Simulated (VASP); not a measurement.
# MgSe (P6_3mc) in VASP: electric field gradients with PBE

Aim: the electric field gradients of MgSe with PBE.

Everything below comes from runs of VASP 6.6.1. Logs are shortened: lines on timing, memory, paths and dates and some standing lists are left out, and cuts for length are marked.

## 1. The cell of the first run

It takes space group P6_3mc (No. 186, hexagonal). Conventional cell: a = 4.255 Å, b = 4.255 Å, c = 6.865 Å, α = 90.00°, β = 90.00°, γ = 120.00°. Within 3.4 Å of Mg (site symmetry 3m) lie 4 Se at 2.59 to 2.60 Å. Within 3.4 Å of Se (site symmetry 3m) lie 4 Mg at 2.59 to 2.60 Å.

## 2. Electric field gradients, PBE

Contents of INCAR:

```
PREC = Accurate
ENCUT = 520
EDIFF = 1E-8
ISMEAR = -1
SIGMA = 0.02
LREAL = F
LASPH = T
NELM = 120
ALGO = Normal
ISIF = 2
LWAVE = F
LCHARG = F
GGA = PE
LEFG = T
NBANDS = 16
GGA_COMPAT = F
```

Contents of KPOINTS:

```
Automatic mesh
0
Gamma
  7 7 4
```

Contents of POSCAR:

```
MgSe
1.0
    4.2553970103      0.0000000000      0.0000000000
   -2.1276985052      3.6852819141      0.0000000000
    0.0000000000      0.0000000000      6.8654692919
Mg Se
2 2
Direct
    0.6666666667      0.3333333333      0.4981158764
    0.3333333333      0.6666666667      0.9981158764
    0.6666666667      0.3333333333      0.8768841236
    0.3333333333      0.6666666667      0.3768841236
```

Potentials or basis: VASP PAW PBE potentials, release 64 (Mg, Se).

Started as:

```
> cat potpaw_PBE.64/Mg/POTCAR potpaw_PBE.64/Se/POTCAR > POTCAR
> mpirun -np 1 vasp_std > vasp.out
```

OUTCAR:

```text
PREC = Accurate
   ENCUT = 520
   EDIFF = 1E-8
   ISMEAR = -1
   LREAL = F
   LASPH = T
   NELM = 120
   ISIF = 2
   GGA = PE

 ion  position               nearest neighbor table
   1  0.667  0.333  0.498-   4 2.59   4 2.59   4 2.59   3 2.60
   2  0.333  0.667  0.998-   3 2.59   3 2.59   3 2.59   4 2.60
   3  0.667  0.333  0.877-   2 2.59   2 2.59   2 2.59   1 2.60
   4  0.333  0.667  0.377-   1 2.59   1 2.59   1 2.59   2 2.60

  LATTYP: Found a hexagonal cell.
 ALAT       =     4.2553970103
 C/A-ratio  =     1.6133557633

  Lattice vectors:

 A1 = (   4.2553970103,   0.0000000000,   0.0000000000)
 A2 = (  -2.1276985052,   3.6852819141,   0.0000000000)
 A3 = (   0.0000000000,   0.0000000000,   6.8654692919)

Analysis of symmetry for initial positions (statically):
=====================================================================
 Subroutine PRICEL returns:
 Original cell was already a primitive cell.

 Routine SETGRP: Setting up the symmetry group for a
 hexagonal supercell.

 Subroutine GETGRP returns: Found 12 space group operations
 (whereof  6 operations were pure point group operations)
 out of a pool of 24 trial point group operations.

The static configuration has the point symmetry C_3v.
 The point group associated with its full space group is C_6v.

Analysis of symmetry for dynamics (positions and initial velocities):
=====================================================================
 Subroutine PRICEL returns:
 Original cell was already a primitive cell.

 Routine SETGRP: Setting up the symmetry group for a
 hexagonal supercell.

 Subroutine GETGRP returns: Found 12 space group operations
 (whereof  6 operations were pure point group operations)
 out of a pool of 24 trial point group operations.

The dynamic configuration has the point symmetry C_3v.
 The point group associated with its full space group is C_6v.

 Subroutine INISYM returns: Found 12 space group operations
 (whereof  6 operations are pure point group operations),
 and found     1 'primitive' translations

----------------------------------------------------------------------------------------

                                     Primitive cell

  volume of cell :     107.6666

  direct lattice vectors                    reciprocal lattice vectors
     4.255397010  0.000000000  0.000000000     0.234995700  0.135674831  0.000000000
    -2.127698505  3.685281914  0.000000000     0.000000000  0.271349662  0.000000000
     0.000000000  0.000000000  6.865469292     0.000000000  0.000000000  0.145656467

  length of vectors
     4.255397010  4.255397010  6.865469292     0.271349662  0.271349662  0.145656467

  position of ions in fractional coordinates (direct lattice)
     0.666666667  0.333333333  0.498115876
     0.333333333  0.666666667  0.998115876
     0.666666667  0.333333333  0.876884124
     0.333333333  0.666666667  0.376884124

  ion indices of the primitive-cell ions
   primitive index   ion index
                 1           1
                 2           2
                 3           3
                 4           4

----------------------------------------------------------------------------------------

 KPOINTS: Automatic mesh

Automatic generation of k-mesh.
 Grid dimensions read from file:
 generate k-points for:    7    7    4

 Generating k-lattice:

  Cartesian coordinates                     Fractional coordinates (reciprocal lattice)
     0.033570814  0.019382119  0.000000000     0.142857143  0.000000000  0.000000000
     0.000000000  0.038764237  0.000000000     0.000000000  0.142857143  0.000000000
     0.000000000  0.000000000  0.036414117     0.000000000  0.000000000  0.250000000

  Length of vectors
     0.038764237  0.038764237  0.036414117

  Shift w.r.t. Gamma in fractional coordinates (k-lattice)
     0.000000000  0.000000000  0.000000000

 Subroutine IBZKPT returns following result:
 ===========================================

 Found     24 irreducible k-points:

 Following reciprocal coordinates:
            Coordinates               Weight
  0.000000  0.000000  0.000000      1.000000
  0.142857  0.000000  0.000000      6.000000
  0.285714  0.000000  0.000000      6.000000
  0.428571 -0.000000  0.000000      6.000000
  0.142857  0.142857  0.000000      6.000000
  0.285714  0.142857  0.000000     12.000000
[... 16 lines left out ...]
  0.428571  0.142857  0.500000      6.000000
  0.285714  0.285714  0.500000      6.000000
   k-points           NKPTS =     24   k-points in BZ     NKDIM =     24   number of bands    NBANDS=     16
   number of dos      NEDOS =    301   number of ions     NIONS =      4
   total plane-waves  NPLWV =  55296
   dimension x,y,z NGX =    32 NGY =   32 NGZ =   54
   dimension x,y,z NGXF=    64 NGYF=   64 NGZF=  108
   ions per type =               2   2
   NGX,Y,Z   is equivalent  to a cutoff of  12.50, 12.50, 13.08 a.u.
   NGXF,Y,Z  is equivalent  to a cutoff of  25.00, 25.00, 26.15 a.u.
 SYSTEM =  unknown system
   PREC   = accura    normal or accurate (medium, high low for compatibility)
   ISTART =      0    job   : 0-new  1-cont  2-samecut
   ICHARG =      2    charge: 1-file 2-atom 10-const
   ISPIN  =      1    spin polarized calculation?
   LNONCOLLINEAR =      F non collinear calculations
   LSORBIT =      F    spin-orbit coupling
   LASPH  =      T    aspherical Exc in radial PAW
   ENCUT  =  520.0 eV  38.22 Ry    6.18 a.u.   7.91  7.91 12.77*2*pi/ulx,y,z
   NELM   =    120;   NELMIN=  2; NELMDL= -5     # of ELM steps
   EDIFF  = 0.1E-07   stopping-criterion for ELM
   LREAL  =      F    real-space projection
   EDIFFG = 0.1E-06   stopping-criterion for IOM
   NSW    =      0    number of steps for IOM
   IBRION =     -1    ionic relax: 0-MD 1-quasi-New 2-CG
   NFREE  =      0    steps in history (QN), initial steepest desc. (CG)
   ISIF   =      2    stress and relaxation
   ISYM   =      2    0-nonsym 1-usesym 2-fastsym
   POTIM  = 0.5000    time-step for ionic-motion
   TEBEG  =    0.0;   TEEND  =   0.0 temperature during run
   PSTRESS=    0.0 pullay stress
   NELECT =      16.0000    total number of electrons
   NUPDOWN=      -1.0000    fix difference up-down
   EMIN   =  10.00;   EMAX   =-10.00  energy-range for DOS
   EFERMI =   0.00;   METHOD = LEGACY
   ISMEAR =    -1;   SIGMA  =   0.02  broadening in eV -4-tet -1-fermi 0-gaus
   EFERMI_NEDOS =   21; number of points for ismear=-14 and -15
   IALGO  =     38    algorithm
   IMIX   =      4    mixing-type and parameters
     AMIX     =   0.40;   BMIX     =  1.00
     AMIX_MAG =   1.60;   BMIX_MAG =  1.00
  volume/ion in A,a.u.               =      26.92       181.64
  Fermi-wavevector in a.u.,A,eV,Ry     =   0.867137  1.638652 10.230587  0.751927
  Thomas-Fermi vector in A             =   1.985628
   LORBIT       =      0    0 simple, 1 ext, 2 COOP (PROOUT), +10 PAW based schemes
   GGA     = PE    functional components
   LHFCALC =     F    Hartree Fock is set to
   AEXX    =    0.0000 exact exchange contribution
   IVDW    =     0    specifies the selected vdW correction
   LEPSILON=     F    determine dielectric tensor
   LRPA    =     F    only Hartree local field effects (RPA)
 non-spin polarized calculation
  energy-cutoff  :      520.00
  volume of cell :      107.67
 maximum number of plane-waves:      2918
 NGX is ok and might be reduce to    32
   NGX = 15   NGY = 15   NGZ = 25

 number of electron      15.9999999 magnetization

 Free energy of the ion-electron system (eV)
  ---------------------------------------------------
  ext. energy  EPLUGINS =         0.00000000
  ---------------------------------------------------
  free energy    TOTEN  =       -15.06016189 eV

  energy without entropy =      -15.06016189  energy(sigma->0) =      -15.06016189

 E-fermi :   1.0243     XC(G=0):  -8.0848

 val. band max:        0.5974409003   @ k =   0.0000   0.0000   0.0000
 cond. band min:       3.1503938987   @ k =   0.0000   0.0000   0.0000
 fundamental gap:      2.5529529984
 Fermi energy:         1.0242791676

 k-point     1 :       0.0000    0.0000    0.0000
  band No.  band energies     occupation
      1     -11.0024      2.00000
      2     -10.4533      2.00000
      3      -2.5735      2.00000
      4       0.1011      2.00000
      5       0.1011      2.00000
      6       0.5305      2.00000
[... 8 lines left out ...]
     15       8.3415      0.00000
     16       9.2565      0.00000

 k-point     2 :       0.1429    0.0000    0.0000
  band No.  band energies     occupation
      1     -10.9235      2.00000
      2     -10.4140      2.00000
      3      -2.4295      2.00000
      4      -0.5220      2.00000
      5      -0.1787      2.00000
      6      -0.0618      2.00000
[... 8 lines left out ...]
     15       8.2937      0.00000
     16       8.7013      0.00000

 k-point     3 :       0.2857    0.0000    0.0000
  band No.  band energies     occupation
      1     -10.7245      2.00000
      2     -10.3342      2.00000
      3      -2.0711      2.00000
      4      -1.5229      2.00000
      5      -1.1537      2.00000
      6      -0.3592      2.00000
[... 8 lines left out ...]
     15       8.5700      0.00000
     16       9.4533      0.00000

 k-point     4 :       0.4286   -0.0000    0.0000
  band No.  band energies     occupation
      1     -10.5218      2.00000
      2     -10.2983      2.00000
      3      -2.2929      2.00000
      4      -1.8055      2.00000
      5      -1.3785      2.00000
      6      -0.5585      2.00000
[... 8 lines left out ...]
     15       8.9924      0.00000
     16      10.3684      0.00000
[... 324 lines left out ...]
 k-point    22 :       0.2857    0.1429    0.5000
  band No.  band energies     occupation
      1     -10.4395      2.00000
      2     -10.4395      2.00000
      3      -2.1704      2.00000
      4      -2.1704      2.00000
      5      -0.5960      2.00000
      6      -0.5960      2.00000
[... 8 lines left out ...]
     15       8.9468      0.00000
     16       8.9468      0.00000

 k-point    23 :       0.4286    0.1429    0.5000
  band No.  band energies     occupation
      1     -10.3742      2.00000
      2     -10.3742      2.00000
      3      -2.3793      2.00000
      4      -2.3793      2.00000
      5      -0.7469      2.00000
      6      -0.7469      2.00000
[... 8 lines left out ...]
     15       9.8962      0.00000
     16       9.8962      0.00000

 k-point    24 :       0.2857    0.2857    0.5000
  band No.  band energies     occupation
      1     -10.3588      2.00000
      2     -10.3588      2.00000
      3      -2.2253      2.00000
      4      -2.2253      2.00000
      5      -1.1608      2.00000
      6      -1.1608      2.00000
[... 8 lines left out ...]
     15       8.9398      0.00000
     16       8.9398      0.00000

------------------------ aborting loop because EDIFF is reached ----------------------------------------

  FORCE on cell =-STRESS in cart. coord.  units (eV):
  Direction    XX          YY          ZZ          XY          YZ          ZX
  --------------------------------------------------------------------------------------
  -------------------------------------------------------------------------------------
  Total       -0.0148140     -0.0148140     -0.0210086      0.0000000     -0.0000000      0.0000000
  in kB       -0.2204458     -0.2204458     -0.3126264      0.0000000     -0.0000000      0.0000000
  external PRESSURE =      -0.2511727 kB  Pullay stress =       0.0000000 kB

 VOLUME and BASIS-vectors are now :
 -----------------------------------------------------------------------------
  energy-cutoff  :      520.00
  volume of cell :      107.67
      direct lattice vectors                 reciprocal lattice vectors
     4.255397010  0.000000000  0.000000000     0.234995700  0.135674831  0.000000000
    -2.127698505  3.685281914  0.000000000     0.000000000  0.271349662  0.000000000
     0.000000000  0.000000000  6.865469292     0.000000000  0.000000000  0.145656467

 POSITION                                       TOTAL-FORCE (eV/Angst)
 -----------------------------------------------------------------------------------
      2.12770      1.22843      3.41980        -0.000000      0.000000     -0.001521
     -0.00000      2.45685      6.85253        -0.000000      0.000000     -0.001521
      2.12770      1.22843      6.02022        -0.000000      0.000000      0.001521
     -0.00000      2.45685      2.58749         0.000000     -0.000000      0.001521
 -----------------------------------------------------------------------------------
    total drift:                               -0.000000     -0.000000     -0.000086

  FREE ENERGIE OF THE ION-ELECTRON SYSTEM (eV)
  ---------------------------------------------------
  free  energy   TOTEN  =       -15.0601618860 eV

  energy  without entropy=      -15.0601618859  energy(sigma->0) =      -15.06016189

 Electric field gradients (V/A^2)
---------------------------------------------------------------------
 ion       V_xx      V_yy      V_zz      V_xy      V_xz      V_yz
---------------------------------------------------------------------
   1      -0.448    -0.448     0.897     0.000    -0.000     0.000
   2      -0.448    -0.448     0.897     0.000     0.000    -0.000
   3       0.770     0.770    -1.540    -0.000    -0.000     0.000
   4       0.770     0.770    -1.540    -0.000     0.000    -0.000
---------------------------------------------------------------------

 Electric field gradients after diagonalization (V/A^2)
 (convention: |V_zz| > |V_xx| > |V_yy|)
----------------------------------------------------------------------
 ion       V_xx      V_yy      V_zz     asymmetry (V_yy - V_xx)/ V_zz
----------------------------------------------------------------------
   1      -0.448    -0.448     0.897       0.000
   2      -0.448    -0.448     0.897       0.000
   3       0.770     0.770    -1.540       0.000
   4       0.770     0.770    -1.540       0.000
----------------------------------------------------------------------

           NMR quadrupolar parameters

 Cq : quadrupolar parameter    Cq=e*Q*V_zz/h
 eta: asymmetry parameters     (V_yy - V_xx)/ V_zz
 Q  : nuclear electric quadrupole moment in mb (millibarn)
----------------------------------------------------------------------
 ion       Cq(MHz)       eta       Q (mb)
----------------------------------------------------------------------
   1       0.002       0.000       1.000
   2       0.002       0.000       1.000
   3      -0.004       0.000       1.000
   4      -0.004       0.000       1.000
----------------------------------------------------------------------
```

Run time: 40 s. Hardware: 1 thread of Intel Xeon Platinum 8488C (Sapphire Rapids), shared host; peak memory 0.24 GiB.

Results:

- Free energy: -15.0602 eV
- Pressure: 0.0 GPa
- Band gap on the k mesh: 2.55 eV, direct

Levels at points of the mesh, in eV from the valence-band top:
| k point | band 6 | band 7 | band 8 | band 9 | band 10 | band 11 |
| --- | --- | --- | --- | --- | --- | --- |
| (0.00, 0.00, 0.00) | -0.07 | -0.07 | 0.00 | 2.55 | 3.84 | 6.74 |
| (0.00, 0.00, 0.50) | -0.29 | -0.29 | -0.29 | 4.07 | 4.07 | 6.89 |

Electric field gradients, principal values (V/Å²):
| atom | least | middle | greatest (by size) |
| --- | --- | --- | --- |
| 1 Mg | -0.448 | -0.448 | 0.897 |
| 2 Mg | -0.448 | -0.448 | 0.897 |
| 3 Se | 0.770 | 0.770 | -1.540 |
| 4 Se | 0.770 | 0.770 | -1.540 |

Caveat: without QUAD_EFG the Cq values of the log hold for a quadrupole moment of 1 mb, not for the nuclei.
